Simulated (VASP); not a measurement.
# TaC in VASP: single point with PBEsol

Aim: the single point of TaC with PBEsol.

Everything below comes from runs of VASP 6.6.1. Logs are shortened: lines on timing, memory, paths and dates and some standing lists are left out, and cuts for length are marked.

### 1 The cell of the first run

The cell holds a slab with vacuum, 8 atoms: a = 3.139 Å, b = 3.139 Å, c = 25.586 Å, α = 90.00°, β = 90.00°, γ = 90.00°.

### 2 Single point, PBEsol

Input file INCAR:

```
SYSTEM = TaC
ALGO     = Normal         ! electronic algorithm
DIPOL    = 0.5 0.5 0.363
EDIFF    = 1E-6           ! SCF threshold, eV
ENCUT    = 520            ! plane-wave cutoff, eV
GGA      = PS             ! functional
GGA_COMPAT= .False.      
IDIPOL   = 3            
ISIF     = 2              ! what is computed and relaxed
ISMEAR   = 1              ! smearing method
LASPH    = .True.         ! aspherical terms in the spheres
LCHARG   = .False.        ! write CHGCAR
LDIPOL   = .True.       
LREAL    = .False.        ! projectors in reciprocal space
LWAVE    = .False.        ! write WAVECAR
NBANDS   = 40             ! bands
NELM     = 120            ! most SCF steps
NELMDL   = -8           
PREC     = Accurate       ! precision mode
SIGMA    = 0.1            ! smearing width, eV
```

Input file KPOINTS:

```
k-points
0
Gamma
  12 12 1
  0 0 0
```

Input file POSCAR:

```
TaC
1.0
    3.1392803835      0.0000000000      0.0000000000
    0.0000000000      3.1392803835      0.0000000000
    0.0000000000      0.0000000000     25.5864892406
Ta C
4 4
Direct
    0.0000000000      0.0000000000      0.2344987600
    0.5000000000      0.5000000000      0.3191385968
    0.0000000000      0.0000000000      0.4055960922
    0.5000000000      0.5000000000      0.4938341181
    0.5000000000      0.5000000000      0.2344987600
    0.0000000000      0.0000000000      0.3171488215
    0.5000000000      0.5000000000      0.4066635493
    0.0000000000      0.0000000000      0.4896530905
```

Potentials or basis: VASP PAW PBE potentials, release 64 (Ta_pv, C).

Command:

```bash
cat potpaw_PBE.64/Ta_pv/POTCAR potpaw_PBE.64/C/POTCAR > POTCAR
mpirun -np 1 vasp_std > vasp.out
```

OUTCAR:

```text
SYSTEM = TaC
   EDIFF = 1E-6
   ENCUT = 520
   GGA = PS
   ISIF = 2
   ISMEAR = 1
   LASPH = .True.
   LREAL = .False.
   NELM = 120
   NELMDL = -8
   PREC = Accurate

 ion  position               nearest neighbor table
   1  0.000  0.000  0.234-   6 2.11   5 2.22   5 2.22   5 2.22   5 2.22   2 3.10   2 3.10   2 3.10
                             2 3.10
   2  0.500  0.500  0.319-   5 2.17   6 2.22   6 2.22   6 2.22   6 2.22   7 2.24   1 3.10   1 3.10
                             1 3.10   1 3.10   3 3.13   3 3.13   3 3.13   3 3.13
   3  0.000  0.000  0.406-   8 2.15   7 2.22   7 2.22   7 2.22   7 2.22   6 2.26   2 3.13   2 3.13
                             2 3.13   2 3.13   4 3.17   4 3.17   4 3.17   4 3.17
   4  0.500  0.500  0.494-   8 2.22   8 2.22   8 2.22   8 2.22   7 2.23   3 3.17   3 3.17   3 3.17
                             3 3.17
   5  0.500  0.500  0.234-   2 2.17   1 2.22   1 2.22   1 2.22   1 2.22
   6  0.000  0.000  0.317-   1 2.11   2 2.22   2 2.22   2 2.22   2 2.22   3 2.26
   7  0.500  0.500  0.407-   3 2.22   3 2.22   3 2.22   3 2.22   4 2.23   2 2.24
   8  0.000  0.000  0.490-   3 2.15   4 2.22   4 2.22   4 2.22   4 2.22

  LATTYP: Found a simple tetragonal cell.
 ALAT       =     3.1392803835
 C/A-ratio  =     8.1504313457

  Lattice vectors:

 A1 = (   3.1392803835,   0.0000000000,   0.0000000000)
 A2 = (   0.0000000000,   3.1392803835,   0.0000000000)
 A3 = (   0.0000000000,   0.0000000000,  25.5864892406)

Analysis of symmetry for initial positions (statically):
=====================================================================
 Subroutine PRICEL returns:
 Original cell was already a primitive cell.

 Routine SETGRP: Setting up the symmetry group for a
 simple tetragonal supercell.

 Subroutine GETGRP returns: Found  8 space group operations
 (whereof  8 operations were pure point group operations)
 out of a pool of 16 trial point group operations.

The static configuration has the point symmetry C_4v.

Analysis of symmetry for dynamics (positions and initial velocities):
=====================================================================
 Subroutine PRICEL returns:
 Original cell was already a primitive cell.

 Routine SETGRP: Setting up the symmetry group for a
 simple tetragonal supercell.

 Subroutine GETGRP returns: Found  8 space group operations
 (whereof  8 operations were pure point group operations)
 out of a pool of 16 trial point group operations.

The dynamic configuration has the point symmetry C_4v.

 Subroutine INISYM returns: Found  8 space group operations
 (whereof  8 operations are pure point group operations),
 and found     1 'primitive' translations

----------------------------------------------------------------------------------------

                                     Primitive cell

  volume of cell :     252.1569

  direct lattice vectors                    reciprocal lattice vectors
     3.139280384  0.000000000  0.000000000     0.318544341  0.000000000  0.000000000
     0.000000000  3.139280384  0.000000000     0.000000000  0.318544341  0.000000000
     0.000000000  0.000000000 25.586489241     0.000000000  0.000000000  0.039083127

  length of vectors
     3.139280384  3.139280384 25.586489241     0.318544341  0.318544341  0.039083127

  position of ions in fractional coordinates (direct lattice)
     0.000000000  0.000000000  0.234498760
     0.500000000  0.500000000  0.319138597
     0.000000000  0.000000000  0.405596092
     0.500000000  0.500000000  0.493834118
     0.500000000  0.500000000  0.234498760
     0.000000000  0.000000000  0.317148821
     0.500000000  0.500000000  0.406663549
     0.000000000  0.000000000  0.489653090

  ion indices of the primitive-cell ions
   primitive index   ion index
                 1           1
                 2           2
                 3           3
                 4           4
                 5           5
                 6           6
                 7           7
                 8           8

----------------------------------------------------------------------------------------

 KPOINTS: k-points

Automatic generation of k-mesh.
 Grid dimensions read from file:
 generate k-points for:   12   12    1

 Generating k-lattice:

  Cartesian coordinates                     Fractional coordinates (reciprocal lattice)
     0.026545362  0.000000000  0.000000000     0.083333333  0.000000000  0.000000000
     0.000000000  0.026545362  0.000000000     0.000000000  0.083333333  0.000000000
     0.000000000  0.000000000  0.039083127     0.000000000  0.000000000  1.000000000

  Length of vectors
     0.026545362  0.026545362  0.039083127

  Shift w.r.t. Gamma in fractional coordinates (k-lattice)
     0.000000000  0.000000000  0.000000000

 Subroutine IBZKPT returns following result:
 ===========================================

 Found     28 irreducible k-points:

 Following reciprocal coordinates:
            Coordinates               Weight
  0.000000  0.000000  0.000000      1.000000
  0.083333  0.000000  0.000000      4.000000
  0.166667  0.000000  0.000000      4.000000
  0.250000  0.000000  0.000000      4.000000
  0.333333  0.000000  0.000000      4.000000
  0.416667  0.000000  0.000000      4.000000
[... 16 lines left out ...]
  0.333333  0.333333  0.000000      4.000000
  0.416667  0.333333  0.000000      8.000000
 [... further k-points ...]
   k-points           NKPTS =     28   k-points in BZ     NKDIM =     28   number of bands    NBANDS=     40
   number of dos      NEDOS =    301   number of ions     NIONS =      8
   total plane-waves  NPLWV = 110592
   dimension x,y,z NGX =    24 NGY =   24 NGZ =  192
   dimension x,y,z NGXF=    48 NGYF=   48 NGZF=  384
   ions per type =               4   4
   NGX,Y,Z   is equivalent  to a cutoff of  12.71, 12.71, 12.48 a.u.
   NGXF,Y,Z  is equivalent  to a cutoff of  25.42, 25.42, 24.95 a.u.
 SYSTEM =  TaC
   PREC   = accura    normal or accurate (medium, high low for compatibility)
   ISTART =      0    job   : 0-new  1-cont  2-samecut
   ICHARG =      2    charge: 1-file 2-atom 10-const
   ISPIN  =      1    spin polarized calculation?
   LNONCOLLINEAR =      F non collinear calculations
   LSORBIT =      F    spin-orbit coupling
   LASPH  =      T    aspherical Exc in radial PAW
   ENCUT  =  520.0 eV  38.22 Ry    6.18 a.u.   5.84  5.84 47.57*2*pi/ulx,y,z
   NELM   =    120;   NELMIN=  2; NELMDL= -8     # of ELM steps
   EDIFF  = 0.1E-05   stopping-criterion for ELM
   LREAL  =      F    real-space projection
   EDIFFG = 0.1E-04   stopping-criterion for IOM
   NSW    =      0    number of steps for IOM
   IBRION =     -1    ionic relax: 0-MD 1-quasi-New 2-CG
   NFREE  =      0    steps in history (QN), initial steepest desc. (CG)
   ISIF   =      2    stress and relaxation
   ISYM   =      2    0-nonsym 1-usesym 2-fastsym
   POTIM  = 0.5000    time-step for ionic-motion
   TEBEG  =    0.0;   TEEND  =   0.0 temperature during run
   PSTRESS=    0.0 pullay stress
   NELECT =      60.0000    total number of electrons
   NUPDOWN=      -1.0000    fix difference up-down
   EMIN   =  10.00;   EMAX   =-10.00  energy-range for DOS
   EFERMI =   0.00;   METHOD = LEGACY
   ISMEAR =     1;   SIGMA  =   0.10  broadening in eV -4-tet -1-fermi 0-gaus
   EFERMI_NEDOS =   21; number of points for ismear=-14 and -15
   IALGO  =     38    algorithm
   IMIX   =      4    mixing-type and parameters
     AMIX     =   0.40;   BMIX     =  1.00
     AMIX_MAG =   1.60;   BMIX_MAG =  1.00
  volume/ion in A,a.u.               =      31.52       212.70
  Fermi-wavevector in a.u.,A,eV,Ry     =   1.014460  1.917051 14.002152  1.029129
  Thomas-Fermi vector in A             =   2.147689
   LORBIT       =      0    0 simple, 1 ext, 2 COOP (PROOUT), +10 PAW based schemes
   GGA     = PS    functional components
   LHFCALC =     F    Hartree Fock is set to
   AEXX    =    0.0000 exact exchange contribution
   IVDW    =     0    specifies the selected vdW correction
   LEPSILON=     F    determine dielectric tensor
   LRPA    =     F    only Hartree local field effects (RPA)
 non-spin polarized calculation
 Methfessel and Paxton  Order N= 1 SIGMA  =   0.10
  energy-cutoff  :      520.00
  volume of cell :      252.16
 maximum number of plane-waves:      6888
 NGX is ok and might be reduce to    24
   NGX = 11   NGY = 11   NGZ = 95

 dipolmoment           0.000000      0.000000     -0.000624 electrons x Angstroem

 number of electron      59.9999998 magnetization

 dipolmoment           0.000000      0.000000      0.004240 electrons x Angstroem

 Free energy of the ion-electron system (eV)
  ---------------------------------------------------
  ext. energy  EPLUGINS =         0.00000000
  ---------------------------------------------------
  free energy    TOTEN  =       -91.14565840 eV

  energy without entropy =      -91.14101198  energy(sigma->0) =      -91.14410959

 E-fermi :   0.6377     XC(G=0):  -5.4494

 val. band max:        0.6362006202   @ k =   0.1667   0.0833   0.0000
 cond. band min:       0.6525810103   @ k =   0.1667   0.1667   0.0000
 fundamental gap:      0.0163803901
 Fermi energy:         0.6376759585

 k-point     1 :       0.0000    0.0000    0.0000
  band No.  band energies     occupation
      1     -34.9658      2.00000
      2     -34.8650      2.00000
      3     -34.6306      2.00000
      4     -34.5289      2.00000
      5     -34.5289      2.00000
      6     -34.4476      2.00000
[... 32 lines left out ...]
     39       2.6408      0.00000
     40       2.6408      0.00000

 k-point     2 :       0.0833    0.0000    0.0000
  band No.  band energies     occupation
      1     -34.9571      2.00000
      2     -34.8675      2.00000
      3     -34.6538      2.00000
      4     -34.5470      2.00000
      5     -34.5219      2.00000
      6     -34.4525      2.00000
[... 935 lines left out ...]
     39       4.6389      0.00000
     40       4.6476      0.00000

 k-point    24 :       0.4167    0.3333    0.0000
  band No.  band energies     occupation
      1     -34.8904      2.00000
      2     -34.8839      2.00000
      3     -34.8232      2.00000
      4     -34.7796      2.00000
      5     -34.7353      2.00000
      6     -34.6837      2.00000
[... 32 lines left out ...]
     39       4.5754      0.00000
     40       4.6718      0.00000

 [... further k-points ...]

------------------------ aborting loop because EDIFF is reached ----------------------------------------

 vacuum level on the upper side and lower side of the slab       (xc-potential included)        -0.158        -0.238

  FORCE on cell =-STRESS in cart. coord.  units (eV):
  Direction    XX          YY          ZZ          XY          YZ          ZX
  --------------------------------------------------------------------------------------
  -------------------------------------------------------------------------------------
  Total       -5.0261080     -5.0261080     -2.5509477      0.0000000      0.0000000      0.0000000
  in kB      -31.9353356    -31.9353356    -16.2084403      0.0000000      0.0000000      0.0000000
  external PRESSURE =     -26.6930372 kB  Pullay stress =       0.0000000 kB

 VOLUME and BASIS-vectors are now :
 -----------------------------------------------------------------------------
  energy-cutoff  :      520.00
  volume of cell :      252.16
      direct lattice vectors                 reciprocal lattice vectors
     3.139280384  0.000000000  0.000000000     0.318544341  0.000000000  0.000000000
     0.000000000  3.139280384  0.000000000     0.000000000  0.318544341  0.000000000
     0.000000000  0.000000000 25.586489241     0.000000000  0.000000000  0.039083127

 POSITION                                       TOTAL-FORCE (eV/Angst)
 -----------------------------------------------------------------------------------
      0.00000      0.00000      6.00000         0.000000     -0.000000      1.507234
      1.56964      1.56964      8.16564         0.000000     -0.000000      0.610915
      0.00000      0.00000     10.37778         0.000000     -0.000000     -0.587103
      1.56964      1.56964     12.63548         0.000000      0.000000     -3.035853
      1.56964      1.56964      6.00000         0.000000     -0.000000     -1.597074
      0.00000      0.00000      8.11472        -0.000000     -0.000000     -0.203227
      1.56964      1.56964     10.40509         0.000000     -0.000000      1.069399
      0.00000      0.00000     12.52850         0.000000     -0.000000      2.235709
 -----------------------------------------------------------------------------------
    total drift:                                0.000000      0.000000     -0.000139

  FREE ENERGIE OF THE ION-ELECTRON SYSTEM (eV)
  ---------------------------------------------------
  free  energy   TOTEN  =       -91.1456583970 eV

  energy  without entropy=      -91.1410119762  energy(sigma->0) =      -91.14410959

 vacuum level on the upper side and lower side of the slab         4.025         3.945
```

It took 16 min on 1 thread of Intel Xeon 8259CL, shared host; peak memory 0.47 GiB.

What came out:

```
Free energy            : -91.1457 eV
Largest force          : 3.036 eV/Å
Band gap on the k mesh : zero (bands 30 and 31 overlap by 2.22 eV)
```

Forces in eV/Å, atoms in the order of the input:
```
Ta   0.000  0.000  1.507
Ta   0.000  0.000  0.611
Ta   0.000  0.000 -0.587
Ta   0.000  0.000 -3.036
C    0.000  0.000 -1.597
C    0.000  0.000 -0.203
C    0.000  0.000  1.069
C    0.000  0.000  2.236
```

Levels at points of the mesh, in eV from the Fermi level:
| k point | band 26 | band 27 | band 28 | band 29 | band 30 | band 31 | band 32 | band 33 | band 34 | band 35 |
| --- | --- | --- | --- | --- | --- | --- | --- | --- | --- | --- |
| (0.00, 0.00, 0.00) | -2.05 | -2.05 | -1.94 | -1.94 | -1.62 | -0.44 | -0.44 | -0.28 | 0.61 | 0.61 |
| (0.50, 0.00, 0.00) | -4.69 | -4.32 | -4.31 | 0.88 | 0.90 | 1.53 | 1.56 | 2.38 | 2.46 | 2.61 |
| (0.50, 0.50, 0.00) | -2.27 | -2.00 | -1.83 | -1.70 | -1.70 | -0.09 | -0.09 | 1.75 | 1.75 | 2.56 |

Caveat: the PAW data sets were made with another functional, which shifts forces and pressure a little; spin-orbit coupling is left out, which moves the levels of the heavy elements.
